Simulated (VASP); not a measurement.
# Cs (Fd-3m) in VASP: further runs, part 2 of 2

VASP 6.6.1. Earlier steps stand in the parts before.

## 6. Relaxation of cell and atoms, PBEsol

This run uses another cell than the first one, of 145.12 Å³/atom.

Contents of INCAR:

```
PREC = Accurate ; ENCUT = 600
EDIFF = 1E-7 ; ISMEAR = -1
SIGMA = 0.05 ; LREAL = F
LASPH = T ; NELM = 60
ALGO = Normal ; ISIF = 3
LWAVE = F ; LCHARG = F
GGA = PS ; IBRION = 2
NSW = 80 ; EDIFFG = -0.02
```

Contents of KPOINTS:

```
Automatic mesh
0
Gamma
  4 4 4
```

Contents of POSCAR:

```
Cs
1.0
    0.0000000000      5.2550000000      5.2550000000
    5.2550000000      0.0000000000      5.2550000000
    5.2550000000      5.2550000000      0.0000000000
Cs
2
Direct
    0.0000000000      0.0000000000      0.0000000000
    0.2500000000      0.2500000000      0.2500000000
```

Potentials or basis: VASP PAW PBE potentials, release 64 (Cs_sv).

On the command line:

```
> cat potpaw_PBE.64/Cs_sv/POTCAR > POTCAR
> mpirun -np 1 vasp_std > vasp.out
```

OUTCAR:

```text
PREC = Accurate
   ENCUT = 600
   EDIFF = 1E-7
   ISMEAR = -1
   LREAL = F
   LASPH = T
   NELM = 60
   ISIF = 3
   GGA = PS
   IBRION = 2
   NSW = 80
   EDIFFG = -0.02

 ion  position               nearest neighbor table
   1  0.000  0.000  0.000-
   2  0.250  0.250  0.250-

  LATTYP: Found a face centered cubic cell.
 ALAT       =    10.5100000000

  Lattice vectors:

 A1 = (   0.0000000000,   5.2550000000,   5.2550000000)
 A2 = (   5.2550000000,   0.0000000000,   5.2550000000)
 A3 = (   5.2550000000,   5.2550000000,   0.0000000000)

Analysis of symmetry for initial positions (statically):
=====================================================================
 Subroutine PRICEL returns:
 Original cell was already a primitive cell.

 Routine SETGRP: Setting up the symmetry group for a
 face centered cubic supercell.

 Subroutine GETGRP returns: Found 48 space group operations
 (whereof 24 operations were pure point group operations)
 out of a pool of 48 trial point group operations.

The static configuration has the point symmetry T_d .
 The point group associated with its full space group is O_h .

Analysis of symmetry for dynamics (positions and initial velocities):
=====================================================================
 Subroutine PRICEL returns:
 Original cell was already a primitive cell.

 Routine SETGRP: Setting up the symmetry group for a
 face centered cubic supercell.

 Subroutine GETGRP returns: Found 48 space group operations
 (whereof 24 operations were pure point group operations)
 out of a pool of 48 trial point group operations.

The dynamic configuration has the point symmetry T_d .
 The point group associated with its full space group is O_h .

 Subroutine INISYM returns: Found 48 space group operations
 (whereof 24 operations are pure point group operations),
 and found     1 'primitive' translations

----------------------------------------------------------------------------------------

                                     Primitive cell

[... 106 lines left out ...]
  energy-cutoff  :      600.00
  volume of cell :      290.23
 maximum number of plane-waves:      9721
   NGX = 29   NGY = 29   NGZ = 29

--------------------------------------- Ionic step        1  -------------------------------------------

 number of electron      17.9999999 magnetization

 Free energy of the ion-electron system (eV)
  ---------------------------------------------------
  ext. energy  EPLUGINS =         0.00000000
  ---------------------------------------------------
  free energy    TOTEN  =        -1.31731838 eV

  energy without entropy =       -1.29852401  energy(sigma->0) =       -1.30792120

------------------------ aborting loop because EDIFF is reached ----------------------------------------

  FORCE on cell =-STRESS in cart. coord.  units (eV):
  Direction    XX          YY          ZZ          XY          YZ          ZX
  --------------------------------------------------------------------------------------
  -------------------------------------------------------------------------------------
  Total        0.2227320      0.2227320      0.2227320     -0.0000000      0.0000000      0.0000000
  in kB        1.2295468      1.2295468      1.2295468     -0.0000000      0.0000000      0.0000000
  external PRESSURE =       1.2295468 kB  Pullay stress =       0.0000000 kB
[... 23 lines left out ...]
--------------------------------------- Ionic step        2  -------------------------------------------

 number of electron      17.9999998 magnetization

 E-fermi :   0.0218     XC(G=0):  -4.8206

 val. band max:       -0.0157671251   @ k =   0.5000   0.5000   0.0000
 cond. band min:       0.1649963959   @ k =  -0.2500   0.5000   0.2500
 fundamental gap:      0.1807635210
 Fermi energy:         0.0217528192

 k-point     1 :       0.0000    0.0000    0.0000
  band No.  band energies     occupation
      1     -24.4412      2.00000
      2     -24.4003      2.00000
      3     -11.2964      2.00000
      4     -11.2964      2.00000
      5     -11.2964      2.00000
      6     -11.1159      2.00000
      7     -11.1159      2.00000
      8     -11.1159      2.00000
      9      -1.5714      2.00000
     10       1.2062      0.00000
     11       1.2062      0.00000
     12       1.3425      0.00000
     13       1.3425      0.00000
[... 181 lines left out ...]
--------------------------------------- Ionic step        4  -------------------------------------------

 number of electron      17.9999997 magnetization

 Free energy of the ion-electron system (eV)
  ---------------------------------------------------
  ext. energy  EPLUGINS =         0.00000000
  ---------------------------------------------------
  free energy    TOTEN  =        -1.33349585 eV

  energy without entropy =       -1.31231384  energy(sigma->0) =       -1.32290484

 E-fermi :  -0.2658     XC(G=0):  -4.4932

 val. band max:       -0.2945420935   @ k =   0.5000   0.0000   0.0000
 cond. band min:      -0.1877801046   @ k =  -0.2500   0.5000   0.2500
 fundamental gap:      0.1067619889
 Fermi energy:        -0.2658330044

 k-point     1 :       0.0000    0.0000    0.0000
  band No.  band energies     occupation
      1     -24.6716      2.00000
      2     -24.6488      2.00000
      3     -11.5010      2.00000
      4     -11.5010      2.00000
      5     -11.5010      2.00000
      6     -11.3790      2.00000
      7     -11.3790      2.00000
      8     -11.3790      2.00000
      9      -1.6980      2.00000
     10       1.0060      0.00000
     11       1.0060      0.00000
     12       1.0513      0.00000
     13       1.0513      0.00000
[... 139 lines left out ...]
  FREE ENERGIE OF THE ION-ELECTRON SYSTEM (eV)
  ---------------------------------------------------
  free  energy   TOTEN  =        -1.3334958501 eV

  energy  without entropy=       -1.3123138362  energy(sigma->0) =       -1.32290484

 reached required accuracy - stopping structural energy minimisation
```

OSZICAR:

```text
N       E                     dE             d eps       ncg     rms          rms(c)
DAV:   1     0.145596822910E+03    0.14560E+03   -0.60075E+03   208   0.108E+03
DAV:   2     0.226591833440E+02   -0.12294E+03   -0.11988E+03   331   0.174E+02
DAV:   3    -0.634570804530E+00   -0.23294E+02   -0.23250E+02   253   0.791E+01
[... 40 lines left out ...]
DAV:   7    -0.133349550094E+01   -0.68459E-05   -0.13243E-05   258   0.236E-02    0.594E-03
DAV:   8    -0.133349594445E+01   -0.44351E-06   -0.73671E-06   258   0.128E-02    0.159E-03
DAV:   9    -0.133349569010E+01    0.25435E-06   -0.24402E-07   194   0.286E-03    0.850E-04
DAV:  10    -0.133349582219E+01   -0.13210E-06   -0.24723E-07   179   0.264E-03    0.206E-04
DAV:  11    -0.133349585010E+01   -0.27908E-07   -0.25035E-08   134   0.856E-04
   4 F= -.13334959E+01 E0= -.13229048E+01  d E =-.161775E-01
```

It took 2.5 min on 1 thread of Intel Xeon 6975P-C (Granite Rapids), shared host; peak memory 0.51 GiB.

What came out:

* Free energy: -1.3335 eV
* Relaxed volume: 169.79 Å³/atom
* Relaxed cell: a = 7.831 Å, b = 7.831 Å, c = 7.831 Å, α = 60.00°, β = 60.00°, γ = 60.00°
* Space group after relaxing (to 0.1 Å): Fd-3m (No. 227)
* Energy gained by relaxing: 8.1 meV/atom
* Ionic steps: 4
* Pressure after relaxing: 0.0 GPa
* Band gap on the k mesh: zero (bands 9 and 10 overlap by 0.12 eV)

The path:
| step | energy change (eV) | largest force (eV/Å) | pressure (GPa) | volume (Å³) |
| --- | --- | --- | --- | --- |
| 1 | 0.0000 | 0.0000 | 0.12 | 290.23 |
| 2 | -0.0034 | 0.0000 | 0.11 | 294.94 |
| 3 | -0.0111 | 0.0000 | 0.06 | 309.35 |
| 4 | -0.0162 | 0.0000 | -0.01 | 339.57 |

Final structure:
```
Cs
1.0
     0.00000    5.53733    5.53733
     5.53733    0.00000    5.53733
     5.53733    5.53733    0.00000
Cs
2
Cartesian
  0.0000 0.0000 0.0000
  2.7687 2.7687 2.7687
```

Caveat: the volume moved by over 15 % at a fixed basis, so the end points are rough; the PAW data sets were made with another functional, which shifts forces and pressure a little; spin-orbit coupling is left out, which moves the levels of the heavy elements.

## 7. Overview

| task | cell | cutoff (eV) | gap on the mesh (eV) | pressure (GPa) |
| --- | --- | --- | --- | --- |
| single point | a = 4.775 Å, angles 60.0°, 2 atoms | 520 | none | 20.6 |
| single point | a = 5.063 Å, angles 60.0°, 2 atoms | 520 | none | 10.2 |
| single point | a = 5.342 Å, angles 60.0°, 2 atoms | 520 | none | 5.1 |
| single point | a = 7.817 Å, angles 60.0°, 2 atoms | 520 | none | 0.0 |
| relaxation of cell and atoms | relaxed from a = 7.432 Å, angles 60.0°, 2 atoms | 600 | none | 0.0 |

Alike in all rows: level PBEsol; potentials or basis VASP PAW PBE potentials, release 64 (Cs_sv); no spin polarisation; k mesh 4 × 4 × 4; smearing fermi-dirac 0.05 eV.

Caveats: some runs use coarse meshes; the PAW data sets were made with another functional, which shifts forces and pressure a little; spin-orbit coupling is left out, which moves the levels of the heavy elements; the volume moved by over 15 % at a fixed basis, so the end points are rough (at least some runs).

Absolute energies hang on the potentials; compare differences alone.

The gap in the log of VASP goes by the Fermi energy; the results here count the filled bands.